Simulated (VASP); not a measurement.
Write the native input for VASP 6.6.1 that does the following.

| Item | Value |
| --- | --- |
| Task | relaxation of volume and atoms at fixed shape |
| Functional | LDA |
| Potentials or basis | VASP PAW LDA potentials, release 64 (In_d, O) |
| Cutoff | 600 eV |
| k mesh | 2 × 2 × 2 |
| Occupations | gaussian, width 0.02 eV |
| Spin | no spin polarisation |
| Dipole correction | no |
| Further INCAR settings | LREAL = Auto; ALGO = Normal; EDIFF = 1e-06; IBRION = 2; EDIFFG = -0.01; NSW = 60; ISIF = 8 |

The structure of In2O3 lies in POSCAR:

```
In2O3
1.0
   -5.0585000000      5.0585000000      5.0585000000
    5.0585000000     -5.0585000000      5.0585000000
    5.0585000000      5.0585000000     -5.0585000000
In O
16 24
Direct
    0.5000000000      0.5000000000      0.5000000000
    0.5000000000      0.0000000000      0.0000000000
    0.0000000000      0.5000000000      0.0000000000
    0.0000000000      0.0000000000      0.5000000000
    0.2500000000      0.7163000000      0.4663000000
    0.7500000000      0.7837000000      0.0337000000
    0.4663000000      0.2500000000      0.7163000000
    0.0337000000      0.7500000000      0.7837000000
    0.7163000000      0.4663000000      0.2500000000
    0.7837000000      0.0337000000      0.7500000000
    0.7500000000      0.2837000000      0.5337000000
    0.2500000000      0.2163000000      0.9663000000
    0.5337000000      0.7500000000      0.2837000000
    0.9663000000      0.2500000000      0.2163000000
    0.2837000000      0.5337000000      0.7500000000
    0.2163000000      0.9663000000      0.2500000000
    0.5354000000      0.7708000000      0.5470000000
    0.7238000000      0.9884000000      0.9530000000
    0.9646000000      0.5116000000      0.2354000000
    0.7762000000      0.7292000000      0.2646000000
    0.5470000000      0.5354000000      0.7708000000
    0.9530000000      0.7238000000      0.9884000000
    0.2354000000      0.9646000000      0.5116000000
    0.2646000000      0.7762000000      0.7292000000
    0.7708000000      0.5470000000      0.5354000000
    0.9884000000      0.9530000000      0.7238000000
    0.5116000000      0.2354000000      0.9646000000
    0.7292000000      0.2646000000      0.7762000000
    0.4646000000      0.2292000000      0.4530000000
    0.2762000000      0.0116000000      0.0470000000
    0.0354000000      0.4884000000      0.7646000000
    0.2238000000      0.2708000000      0.7354000000
    0.4530000000      0.4646000000      0.2292000000
    0.0470000000      0.2762000000      0.0116000000
    0.7646000000      0.0354000000      0.4884000000
    0.7354000000      0.2238000000      0.2708000000
    0.2292000000      0.4530000000      0.4646000000
    0.0116000000      0.0470000000      0.2762000000
    0.4884000000      0.7646000000      0.0354000000
    0.2708000000      0.7354000000      0.2238000000
```

One way to write it, as run:

INCAR

```
SYSTEM = In2O3
PREC = Accurate
ENCUT = 600
EDIFF = 1E-6
ISMEAR = 0
SIGMA = 0.02
LREAL = Auto
LASPH = .TRUE.
NELM = 100
ALGO = Normal
ISIF = 8
LWAVE = .FALSE.
LCHARG = .FALSE.
IBRION = 2
NSW = 60
EDIFFG = -0.01
LUSENCCL = .FALSE.
```

KPOINTS

```
Automatic mesh
0
G
  2 2 2
  0 0 0
```

Potentials or basis: VASP PAW LDA potentials, release 64 (In_d, O).

Launch:

```console
$ cat potpaw_LDA.64/In_d/POTCAR potpaw_LDA.64/O/POTCAR > POTCAR
$ mpirun -np 1 vasp_std > vasp.out
```

It gave:

| Property | Result |
| --- | --- |
| Relaxed volume | 12.76 Å³/atom |
| Relaxed cell | a = 8.721 Å, b = 8.721 Å, c = 8.721 Å, α = 109.47°, β = 109.47°, γ = 109.47° |
| Space group after relaxing (to 0.1 Å) | Ia-3 (No. 206) |
| Energy gained by relaxing | 4.6 meV/atom |
| Ionic steps | 9 |
| Pressure after relaxing | 0.1 GPa |
| Largest force after relaxing | 0.009 eV/Å |
| Band gap on the k mesh | 1.17 eV |

Caveat: the k points lie up to 0.44 Å⁻¹ apart in the final cell; spin-orbit coupling is left out, which moves the levels of the heavy elements.

Run time: 11 min on 1 × NVIDIA H100 80GB with 1 thread of AMD EPYC 7R13 Processor (Zen 3), on a shared host, peak memory 1.7 GiB.
